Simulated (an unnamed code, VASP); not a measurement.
## RbGe2Sb3 in VASP and in the unnamed code

```
Rb Ge Sb
1.0
     7.18280    0.00000    0.00000
    -3.59140    6.22049    0.00000
     0.00000    0.00000    4.15443
Rb Ge Sb
1 2 3
Direct
  0.00000 0.00000 0.00000
  0.33333 0.66667 0.00000
  0.66667 0.33333 0.00000
  0.50000 0.00000 0.50000
  0.50000 0.50000 0.50000
  0.00000 0.50000 0.50000
```

Alike in both runs: functional PBE; k mesh 3 × 3 × 4; occupations gaussian, width 0.1 eV; no spin polarisation.

The unnamed code relaxed the structure, and its values are those at the end. VASP's run is a single point on that final structure, the one shown.

|  | VASP | unnamed code |
| --- | --- | --- |
| version | VASP 6.6.1 | unnamed code |
| potentials or method | VASP PAW PBE potentials, release 64 (Rb_sv, Ge_d, Sb) | scalar-relativistic, plane waves, PAW |
| plane-wave cutoff (eV) | 520 | 420 |
| valence electrons in the cell | 52 | 82 |

|  | VASP | unnamed code | unnamed code less VASP |
| --- | --- | --- | --- |
| gap on the k mesh at the Fermi level (eV) | none | none | - |
| pressure (GPa) | 0.1 | 0.1 | +0.02 |

A gap of «none» marks a metal or a gap that the smearing closes. VASP's potentials hold 52 valence electrons a cell and the unnamed code's 82, so a difference there can come from the potentials and not from the codes.

The k mesh is coarse, so the values compare programs but aren't converged. Neither program's run includes spin-orbit coupling.

How long it took:

|  | VASP | unnamed code |
| --- | --- | --- |
| wall time | not given | 20 s |
| run on | 1 core | 1 thread |
| processor | Intel Xeon 6975P-C (Granite Rapids) | Intel Xeon 6975P-C (Granite Rapids) |
| launch command | `mpirun -np 1 vasp_std > vasp.out` | `dft run input.yaml --threads 1 --pin off --max-ram 2560MiB --backend cpu --events-out ev --progress --plain --runs-dir out` |

Each time is that of a single run on a host shared with other jobs, which can slow it. The unnamed code's time covers its whole relaxation, of 5 steps. The unnamed code was a development build.
